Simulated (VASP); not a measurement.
# Al in VASP: single point with PBE

Aim: the single point of Al with PBE.

All numbers are computed with VASP 6.6.1; they aren't measurements. Logs are shortened: lines on timing, memory, paths and dates and some standing lists are left out, and cuts for length are marked.

### 1 The cell of the first run

The cell holds a slab with vacuum, 4 atoms: a = 3.003 Å, b = 3.003 Å, c = 30.251 Å, α = 90.00°, β = 90.00°, γ = 90.00°.

### 2 Single point, PBE

INCAR reads:

```
  PREC = Accurate
  ENCUT = 400
  EDIFF = 1E-6
  ISMEAR = 1
  SIGMA = 0.1
  LREAL = F
  LASPH = T
  NELM = 120
  ALGO = Normal
  ISIF = 2
  LWAVE = F
  LCHARG = F
  LDIPOL = T
  IDIPOL = 3
  DIPOL = 0.5 0.5 0.710
  GGA = PE
  NBANDS = 14
  GGA_COMPAT = F
  NELMDL = -8
```

KPOINTS reads:

```
Automatic mesh
0
Gamma
  12 12 1
```

POSCAR reads:

```
Al
1.0
    3.0028735207      0.0000000000      0.0000000000
    0.0000000000      3.0028735207      0.0000000000
    0.0000000000      0.0000000000     30.2511875392
Al
4
Direct
    0.0000000000      0.0000000000      0.6147968637
    0.5000000000      0.5000000000      0.6779089332
    0.0000000000      0.0000000000      0.7420404344
    0.5000000000      0.5000000000      0.8071037486
```

Potentials or basis: VASP PAW PBE potentials, release 64 (Al).

The run is started by

```console
cat potpaw_PBE.64/Al/POTCAR > POTCAR
mpirun -np 1 vasp_std > vasp.out
```

OUTCAR:

```text
PREC = Accurate
   ENCUT = 400
   EDIFF = 1E-6
   ISMEAR = 1
   LREAL = F
   LASPH = T
   NELM = 120
   ISIF = 2
   GGA = PE
   NELMDL = -8

 ion  position               nearest neighbor table
   1  0.000  0.000  0.615-   2 2.86   2 2.86   2 2.86   2 2.86
   2  0.500  0.500  0.678-   1 2.86   1 2.86   1 2.86   1 2.86   3 2.88   3 2.88   3 2.88   3 2.88

   3  0.000  0.000  0.742-   2 2.88   2 2.88   2 2.88   2 2.88   4 2.90   4 2.90   4 2.90   4 2.90

   4  0.500  0.500  0.807-   3 2.90   3 2.90   3 2.90   3 2.90

  LATTYP: Found a simple tetragonal cell.
 ALAT       =     3.0028735207
 C/A-ratio  =    10.0740798208

  Lattice vectors:

 A1 = (   3.0028735207,   0.0000000000,   0.0000000000)
 A2 = (   0.0000000000,   3.0028735207,   0.0000000000)
 A3 = (   0.0000000000,   0.0000000000,  30.2511875392)

Analysis of symmetry for initial positions (statically):
=====================================================================
 Subroutine PRICEL returns:
 Original cell was already a primitive cell.

 Routine SETGRP: Setting up the symmetry group for a
 simple tetragonal supercell.

 Subroutine GETGRP returns: Found  8 space group operations
 (whereof  8 operations were pure point group operations)
 out of a pool of 16 trial point group operations.

The static configuration has the point symmetry C_4v.

Analysis of symmetry for dynamics (positions and initial velocities):
=====================================================================
 Subroutine PRICEL returns:
 Original cell was already a primitive cell.

 Routine SETGRP: Setting up the symmetry group for a
 simple tetragonal supercell.

 Subroutine GETGRP returns: Found  8 space group operations
 (whereof  8 operations were pure point group operations)
 out of a pool of 16 trial point group operations.

The dynamic configuration has the point symmetry C_4v.

 Subroutine INISYM returns: Found  8 space group operations
 (whereof  8 operations are pure point group operations),
 and found     1 'primitive' translations

----------------------------------------------------------------------------------------

                                     Primitive cell

  volume of cell :     272.7825

  direct lattice vectors                    reciprocal lattice vectors
     3.002873521  0.000000000  0.000000000     0.333014359  0.000000000  0.000000000
     0.000000000  3.002873521  0.000000000     0.000000000  0.333014359  0.000000000
     0.000000000  0.000000000 30.251187539     0.000000000  0.000000000  0.033056554

  length of vectors
     3.002873521  3.002873521 30.251187539     0.333014359  0.333014359  0.033056554

  position of ions in fractional coordinates (direct lattice)
     0.000000000  0.000000000  0.614796864
     0.500000000  0.500000000  0.677908933
     0.000000000  0.000000000  0.742040434
     0.500000000  0.500000000  0.807103749

  ion indices of the primitive-cell ions
   primitive index   ion index
                 1           1
                 2           2
                 3           3
                 4           4

----------------------------------------------------------------------------------------

 KPOINTS: Automatic mesh

Automatic generation of k-mesh.
 Grid dimensions read from file:
 generate k-points for:   12   12    1

 Generating k-lattice:

  Cartesian coordinates                     Fractional coordinates (reciprocal lattice)
     0.027751197  0.000000000  0.000000000     0.083333333  0.000000000  0.000000000
     0.000000000  0.027751197  0.000000000     0.000000000  0.083333333  0.000000000
     0.000000000  0.000000000  0.033056554     0.000000000  0.000000000  1.000000000

  Length of vectors
     0.027751197  0.027751197  0.033056554

  Shift w.r.t. Gamma in fractional coordinates (k-lattice)
     0.000000000  0.000000000  0.000000000

 Subroutine IBZKPT returns following result:
 ===========================================

 Found     28 irreducible k-points:

 Following reciprocal coordinates:
            Coordinates               Weight
  0.000000  0.000000  0.000000      1.000000
  0.083333  0.000000  0.000000      4.000000
  0.166667  0.000000  0.000000      4.000000
  0.250000  0.000000  0.000000      4.000000
  0.333333  0.000000  0.000000      4.000000
  0.416667  0.000000  0.000000      4.000000
[... 16 lines left out ...]
  0.333333  0.333333  0.000000      4.000000
  0.416667  0.333333  0.000000      8.000000
 [... further k-points ...]
   k-points           NKPTS =     28   k-points in BZ     NKDIM =     28   number of bands    NBANDS=     14
   number of dos      NEDOS =    301   number of ions     NIONS =      4
   total plane-waves  NPLWV =  80000
   dimension x,y,z NGX =    20 NGY =   20 NGZ =  200
   dimension x,y,z NGXF=    40 NGYF=   40 NGZF=  400
   ions per type =               4
   NGX,Y,Z   is equivalent  to a cutoff of  11.07, 11.07, 10.99 a.u.
   NGXF,Y,Z  is equivalent  to a cutoff of  22.14, 22.14, 21.98 a.u.
 SYSTEM =  unknown system
   PREC   = accura    normal or accurate (medium, high low for compatibility)
   ISTART =      0    job   : 0-new  1-cont  2-samecut
   ICHARG =      2    charge: 1-file 2-atom 10-const
   ISPIN  =      1    spin polarized calculation?
   LNONCOLLINEAR =      F non collinear calculations
   LSORBIT =      F    spin-orbit coupling
   LASPH  =      T    aspherical Exc in radial PAW
   ENCUT  =  400.0 eV  29.40 Ry    5.42 a.u.   4.90  4.90 49.33*2*pi/ulx,y,z
   NELM   =    120;   NELMIN=  2; NELMDL= -8     # of ELM steps
   EDIFF  = 0.1E-05   stopping-criterion for ELM
   LREAL  =      F    real-space projection
   EDIFFG = 0.1E-04   stopping-criterion for IOM
   NSW    =      0    number of steps for IOM
   IBRION =     -1    ionic relax: 0-MD 1-quasi-New 2-CG
   NFREE  =      0    steps in history (QN), initial steepest desc. (CG)
   ISIF   =      2    stress and relaxation
   ISYM   =      2    0-nonsym 1-usesym 2-fastsym
   POTIM  = 0.5000    time-step for ionic-motion
   TEBEG  =    0.0;   TEEND  =   0.0 temperature during run
   PSTRESS=    0.0 pullay stress
   NELECT =      12.0000    total number of electrons
   NUPDOWN=      -1.0000    fix difference up-down
   EMIN   =  10.00;   EMAX   =-10.00  energy-range for DOS
   EFERMI =   0.00;   METHOD = LEGACY
   ISMEAR =     1;   SIGMA  =   0.10  broadening in eV -4-tet -1-fermi 0-gaus
   EFERMI_NEDOS =   21; number of points for ismear=-14 and -15
   IALGO  =     38    algorithm
   IMIX   =      4    mixing-type and parameters
     AMIX     =   0.40;   BMIX     =  1.00
     AMIX_MAG =   1.60;   BMIX_MAG =  1.00
  volume/ion in A,a.u.               =      68.20       460.21
  Fermi-wavevector in a.u.,A,eV,Ry     =   0.577914  1.092099  4.544133  0.333984
  Thomas-Fermi vector in A             =   1.621009
   LORBIT       =      0    0 simple, 1 ext, 2 COOP (PROOUT), +10 PAW based schemes
   GGA     = PE    functional components
   LHFCALC =     F    Hartree Fock is set to
   AEXX    =    0.0000 exact exchange contribution
   IVDW    =     0    specifies the selected vdW correction
   LEPSILON=     F    determine dielectric tensor
   LRPA    =     F    only Hartree local field effects (RPA)
 non-spin polarized calculation
 Methfessel and Paxton  Order N= 1 SIGMA  =   0.10
  energy-cutoff  :      400.00
  volume of cell :      272.78
 maximum number of plane-waves:      5004
 NGX is ok and might be reduce to    20

 dipolmoment           0.000000      0.000000      0.000125 electrons x Angstroem

 number of electron      12.0000001 magnetization

 dipolmoment           0.000000      0.000000     -0.000606 electrons x Angstroem

 Free energy of the ion-electron system (eV)
  ---------------------------------------------------
  ext. energy  EPLUGINS =         0.00000000
  ---------------------------------------------------
  free energy    TOTEN  =       -13.74420650 eV

  energy without entropy =      -13.74244275  energy(sigma->0) =      -13.74361859

 E-fermi :  -1.2908     XC(G=0):  -3.2380

 val. band max:       -1.2972535632   @ k =   0.2500   0.1667   0.0000
 cond. band min:      -1.2793565733   @ k =   0.5000   0.4167   0.0000
 fundamental gap:      0.0178969899
 Fermi energy:        -1.2907878172

 k-point     1 :       0.0000    0.0000    0.0000
  band No.  band energies     occupation
      1     -11.5944      2.00000
      2     -10.1197      2.00000
      3      -7.8211      2.00000
      4      -4.9030      2.00000
      5      -2.5870      2.00000
      6       0.8895      0.00000
      7       2.4642      0.00000
      8       3.1043      0.00000
      9       3.1897      0.00000
     10       3.3868      0.00000
     11       3.3868      0.00000
     12       3.7219      0.00000
     13       3.9385      0.00000
     14       4.0843      0.00000

 k-point     2 :       0.0833    0.0000    0.0000
  band No.  band energies     occupation
      1     -11.4807      2.00000
      2     -10.0071      2.00000
      3      -7.7098      2.00000
      4      -4.7931      2.00000
      5      -2.4828      2.00000
      6       0.9754      0.00000
      7       1.5024      0.00000
      8       2.5765      0.00000
      9       2.8475      0.00000
     10       3.2184      0.00000
     11       3.3056      0.00000
     12       3.4859      0.00000
     13       4.0495      0.00000
     14       4.1996      0.00000

 k-point     3 :       0.1667    0.0000    0.0000
  band No.  band energies     occupation
      1     -11.1402      2.00000
      2      -9.6696      2.00000
      3      -7.3767      2.00000
      4      -4.4647      2.00000
      5      -2.1732      2.00000
      6      -0.6625     -0.00000
      7       0.7469      0.00000
      8       1.3334      0.00000
      9       2.9202      0.00000
     10       2.9436      0.00000
     11       3.5747      0.00000
     12       3.6519      0.00000
     13       3.7832      0.00000
     14       4.3982      0.00000

 k-point     4 :       0.2500    0.0000    0.0000
  band No.  band energies     occupation
      1     -10.5745      2.00000
      2      -9.1089      2.00000
      3      -6.8235      2.00000
      4      -3.9226      2.00000
      5      -2.6588      2.00000
      6      -1.7185      2.00000
      7      -1.1698     -0.07084
      8       0.9459      0.00000
      9       1.9367      0.00000
     10       3.4879      0.00000
     11       3.8936      0.00000
     12       4.1299      0.00000
     13       4.2311      0.00000
     14       4.2788      0.00000

 k-point     5 :       0.3333    0.0000    0.0000
  band No.  band energies     occupation
      1      -9.7861      2.00000
      2      -8.3279      2.00000
      3      -6.0548      2.00000
      4      -4.4859      2.00000
      5      -3.1843      2.00000
      6      -3.0735      2.00000
      7      -0.9185     -0.00000
      8      -0.7887     -0.00000
      9       2.1853      0.00000
     10       2.6269      0.00000
     11       4.2821      0.00000
[... 276 lines left out ...]
 k-point    22 :       0.5000    0.2500    0.0000
  band No.  band energies     occupation
      1      -6.5790      2.00000
      2      -6.5583      2.00000
      3      -5.1409      2.00000
      4      -5.1274      2.00000
      5      -2.9264      2.00000
      6      -2.8999      2.00000
      7      -0.0684     -0.00000
      8      -0.0519     -0.00000
      9       1.2838      0.00000
     10       1.3173      0.00000
     11       2.1859      0.00000
     12       2.2255      0.00000
     13       2.8055      0.00000
     14       2.8479      0.00000

 k-point    23 :       0.3333    0.3333    0.0000
  band No.  band energies     occupation
      1      -8.0001      2.00000
      2      -6.5572      2.00000
      3      -4.3062      2.00000
      4      -3.2289      2.00000
      5      -2.1632      2.00000
      6      -1.8565      2.00000
      7      -1.4794      2.02271
      8      -0.7596     -0.00000
      9       0.3212     -0.00000
     10       0.7802      0.00000
     11       1.5847      0.00000
     12       2.4762      0.00000
     13       3.1712      0.00000
     14       3.7875      0.00000

 k-point    24 :       0.4167    0.3333    0.0000
  band No.  band energies     occupation
      1      -7.0072      2.00000
      2      -5.5759      2.00000
      3      -4.4267      2.00000
      4      -3.3526      2.00000
      5      -3.0097      2.00000
      6      -1.6195      2.00003
      7      -0.9678     -0.00005
      8      -0.3586     -0.00000
      9      -0.2308     -0.00000
     10       0.9037      0.00000
     11       1.4351      0.00000
     12       2.0183      0.00000
     13       2.2872      0.00000
     14       2.3682      0.00000

 [... further k-points ...]

------------------------ aborting loop because EDIFF is reached ----------------------------------------

 vacuum level on the upper side and lower side of the slab       (xc-potential included)        -0.023        -0.015

  FORCE on cell =-STRESS in cart. coord.  units (eV):
  Direction    XX          YY          ZZ          XY          YZ          ZX
  --------------------------------------------------------------------------------------
  -------------------------------------------------------------------------------------
  Total       -3.7353126     -3.7353126      0.4974744      0.0000000      0.0000000     -0.0000000
  in kB      -21.9392119    -21.9392119      2.9218966      0.0000000      0.0000000     -0.0000000
  external PRESSURE =     -13.6521757 kB  Pullay stress =       0.0000000 kB

 VOLUME and BASIS-vectors are now :
 -----------------------------------------------------------------------------
  energy-cutoff  :      400.00
  volume of cell :      272.78
      direct lattice vectors                 reciprocal lattice vectors
     3.002873521  0.000000000  0.000000000     0.333014359  0.000000000  0.000000000
     0.000000000  3.002873521  0.000000000     0.000000000  0.333014359  0.000000000
     0.000000000  0.000000000 30.251187539     0.000000000  0.000000000  0.033056554

 POSITION                                       TOTAL-FORCE (eV/Angst)
 -----------------------------------------------------------------------------------
      0.00000      0.00000     18.59834         0.000000     -0.000000     -0.185338
      1.50144      1.50144     20.50755         0.000000      0.000000      0.169047
      0.00000      0.00000     22.44760         0.000000      0.000000     -0.045723
      1.50144      1.50144     24.41585         0.000000      0.000000      0.062015
 -----------------------------------------------------------------------------------
    total drift:                               -0.000000     -0.000000      0.000017

  FREE ENERGIE OF THE ION-ELECTRON SYSTEM (eV)
  ---------------------------------------------------
  free  energy   TOTEN  =       -13.7442065037 eV

  energy  without entropy=      -13.7424427528  energy(sigma->0) =      -13.74361859

 vacuum level on the upper side and lower side of the slab         3.063         3.072
```

It took 1.8 min on 1 thread of Intel Xeon (Emerald Rapids), shared host; peak memory 0.28 GiB.

What came out:

| Item | Value |
| --- | --- |
| Free energy | -13.7442 eV |
| Largest force | 0.185 eV/Å |
| Band gap on the k mesh | zero (bands 6 and 7 overlap by 3.02 eV) |

Forces on the atoms (eV/Å):
```
Al   0.000  0.000 -0.185
Al   0.000  0.000  0.169
Al   0.000  0.000 -0.046
Al   0.000  0.000  0.062
```
